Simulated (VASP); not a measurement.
Input of a VASP 6.6.1 run:

File POSCAR:

```
Cs
1.0
   -3.1348857123      3.1348857123      3.1348857123
    3.1348857123     -3.1348857123      3.1348857123
    3.1348857123      3.1348857123     -3.1348857123
Cs
1
Direct
    0.0000000000      0.0000000000      0.0000000000
```

Contents of INCAR.step1:

```
PREC = Accurate
ENCUT = 520
ISMEAR = 1
SIGMA = 0.01
LREAL = F
LASPH = T
NELM = 100
NBANDS = 10
GGA = PE
ALGO = Normal
EDIFF = 1E-4
LWAVE = T
LCHARG = F
```

Contents of INCAR.step2:

```
PREC = Accurate
ENCUT = 520
EDIFF = 1E-6
ISMEAR = 1
SIGMA = 0.01
LREAL = F
LASPH = T
NELM = 100
ALGO = Normal
ISIF = 2
LWAVE = F
LCHARG = F
METAGGA = R2SCAN
LMIXTAU = T
NBANDS = 10
ISTART = 1
```

File KPOINTS:

```
Automatic mesh
0
Gamma
  7 7 7
```

Potentials or basis: VASP PAW PBE potentials, release 64 (Cs_sv).

Command:

```bash
$ cat potpaw_PBE.64/Cs_sv/POTCAR > POTCAR
$ cp INCAR.step1 INCAR
$ mpirun -np 1 vasp_std > vasp.out
$ cp INCAR.step2 INCAR
$ mpirun -np 1 vasp_std > vasp.out
```

(1) What does it give for the pressure?

(2) Predict the band gap on the k mesh.

Results:

(1) 0.0 GPa.

(2) zero (an odd number of electrons rules out a gap without spin polarisation).

Caveat: the PAW data sets were made with another functional, which shifts forces and pressure a little; spin-orbit coupling is left out, which moves the levels of the heavy elements.

The r2SCAN single point behind this took 85 s on one MPI rank of Intel Xeon 8481C. The host was shared with other jobs.
